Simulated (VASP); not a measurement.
The system is NaHf.

```
CELL_PARAMETERS angstrom
2.91760 0.00000 0.00000
0.00000 2.91760 0.00000
0.00000 0.00000 5.98683
ATOMIC_POSITIONS crystal
Na 0.50000 0.50000 0.50000
Hf 0.00000 0.00000 0.00000
```

| Quantity | Value |
| --- | --- |
| Program | VASP 6.6.1 |
| Task | relaxation of cell and atoms |
| Functional | PBE |
| Potentials or basis | VASP PAW PBE potentials, release 64 (Na_pv, Hf_pv) |
| Cutoff | 600 eV |
| k mesh | 18 × 18 × 10 |
| Occupations | gaussian, width 0.1 eV |
| Spin | no spin polarisation |

At the start: pressure -0.4 GPa; volume 25.48 Å³/atom.

Task: Where does the relaxation end?

Result: Over 5 steps the energy falls by 2.6 meV/atom and the volume is 25.36 Å³/atom (-0.5 %); space group P4/mmm (No. 123, to 0.1 Å) before and after.

Step by step:
```tsv
step	energy change (eV)	largest force (eV/Å)	pressure (GPa)	volume (Å³)
1	0.0000	0.0000	-0.41	50.96
2	-0.0043	0.0000	0.11	50.48
3	-0.0046	0.0000	0.29	50.33
4	-0.0052	0.0000	0.06	50.63
5	-0.0052	0.0000	0.01	50.71
```

Final structure:
```
Na Hf
1.0
     2.88955    0.00000    0.00000
     0.00000    2.88955    0.00000
     0.00000    0.00000    6.07364
Na Hf
1 1
Direct
  0.50000 0.50000 0.50000
  0.00000 0.00000 0.00000
```

The PBE cell relaxation behind this (2 atoms in its input) took 10 min of wall time on one MPI rank of Intel Xeon Platinum 8259CL (Skylake/Cascade Lake). The command was `mpirun -np 1 vasp_std > vasp.out`. The host was shared, so the time is rough.
